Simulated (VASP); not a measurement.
Wanted: the native input for a VASP 6.6.1 run.

* Task: single point
* Functional: r2SCAN
* Dispersion: rVV10
* Potentials or basis: VASP PAW PBE potentials, release 64 (Zn, Se)
* Cutoff: 550 eV
* k mesh: 6 × 6 × 6
* Occupations: gaussian, width 0.1 eV
* Spin: no spin polarisation
* Dipole correction: no
* Further INCAR settings: ALGO = Normal; EDIFF = 1e-06; NBANDS = 16

Crystal: ZnSe.

```
Zn Se
1.0
     0.00000    2.82500    2.82500
     2.82500    0.00000    2.82500
     2.82500    2.82500    0.00000
Zn Se
1 1
Direct
  0.00000 0.00000 0.00000
  0.25000 0.25000 0.25000
```

One way to write it, as run:

POSCAR

```
ZnSe
1.0
    0.0000000000      2.8250000000      2.8250000000
    2.8250000000      0.0000000000      2.8250000000
    2.8250000000      2.8250000000      0.0000000000
Zn Se
1 1
Direct
    0.0000000000      0.0000000000      0.0000000000
    0.2500000000      0.2500000000      0.2500000000
```

INCAR.step1

```
SYSTEM = ZnSe
PREC = Accurate
ENCUT = 550
ISMEAR = 0
SIGMA = 0.1
LREAL = .FALSE.
LASPH = .TRUE.
NELM = 120
NBANDS = 16
GGA = PE
ALGO = Normal
EDIFF = 1E-5
LWAVE = .TRUE.
LCHARG = .FALSE.
GGA_COMPAT = .FALSE.
```

INCAR.step2

```
SYSTEM = ZnSe
PREC = Accurate
ENCUT = 550
EDIFF = 1E-6
ISMEAR = 0
SIGMA = 0.1
LREAL = .FALSE.
LASPH = .TRUE.
NELM = 120
ALGO = Normal
ISIF = 2
LWAVE = .FALSE.
LCHARG = .FALSE.
METAGGA = R2SCAN
LMIXTAU = .TRUE.
LUSE_VDW = .TRUE.
IVDW_NL = 2
BPARAM = 11.95
CPARAM = 0.0093
NBANDS = 16
ISTART = 1
GGA_COMPAT = .FALSE.
```

KPOINTS

```
regular mesh
0
G
  6 6 6
  0 0 0
```

Potentials or basis: VASP PAW PBE potentials, release 64 (Zn, Se).

The run is started by

```sh
$ cat potpaw_PBE.64/Zn/POTCAR potpaw_PBE.64/Se/POTCAR > POTCAR
$ cp INCAR.step1 INCAR
$ mpirun -np 1 vasp_std > vasp.out
$ cp INCAR.step2 INCAR
$ mpirun -np 1 vasp_std > vasp.out
```

Results of the run:

```yaml
Pressure: -0.1 GPa
Band_gap_on_the_k_mesh: 1.86 eV
```

Caveat: the PAW data sets were made with another functional, which shifts forces and pressure a little.

Wall time 2.4 min on 1 thread of Intel Xeon 8259CL (shared host), peak memory 0.32 GiB.
